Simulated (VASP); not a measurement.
Wanted: the native input for a VASP 6.6.1 run.

- Task: single point
- Functional: PBEsol
- Potentials or basis: VASP PAW PBE potentials, release 64 (Os)
- Cutoff: 600 eV
- k mesh: 6 × 6 × 6
- Occupations: gaussian, width 0.1 eV
- Spin: no spin polarisation
- Dipole correction: no
- Further INCAR settings: ALGO = Normal; EDIFF = 1e-06; NBANDS = 15

The structure of Os lies in POSCAR:

```
Os
1.0
    1.6627916808      0.9600132245      3.0834478148
   -1.6627916808      0.9600132245      3.0834478148
    0.0000000000     -1.9200264490      3.0834478148
Os
2
Direct
    0.2275400000      0.2275400000      0.2275400000
    0.7724600000      0.7724600000      0.7724600000
```

One way to write it, as run:

INCAR

```
PREC     = Accurate       # precision mode
ENCUT    = 600            # plane-wave cutoff, eV
EDIFF    = 1E-6           # SCF threshold, eV
ISMEAR   = 0              # smearing method
SIGMA    = 0.1            # smearing width, eV
LREAL    = False          # projectors in reciprocal space
LASPH    = True           # aspherical terms in the spheres
NELM     = 120            # most SCF steps
ALGO     = Normal         # electronic algorithm
ISIF     = 2              # what is computed and relaxed
LWAVE    = False          # write WAVECAR
LCHARG   = False          # write CHGCAR
GGA      = PS             # functional
NBANDS   = 15             # bands
GGA_COMPAT= False
```

KPOINTS

```
Automatic mesh
0
Gamma
  6 6 6
```

Potentials or basis: VASP PAW PBE potentials, release 64 (Os).

Run with:

```console
$ cat potpaw_PBE.64/Os/POTCAR > POTCAR
$ mpirun -np 1 vasp_std > vasp.out
```

Results of the run:

The pressure is 67.0 GPa. The largest force is 3.926 eV/Å. The band gap on the k mesh is zero (bands 8 and 9 overlap by 3.53 eV).

Caveat: the k points lie up to 0.38 Å⁻¹ apart, too coarse for converged energies and pressures of a metal; the PAW data sets were made with another functional, which shifts forces and pressure a little; spin-orbit coupling is left out, which moves the levels of the heavy elements.

Wall time 13 s on 1 thread of Intel(R) Xeon(R) Processor (Emerald Rapids), with other jobs on the host, peak memory 0.17 GiB.
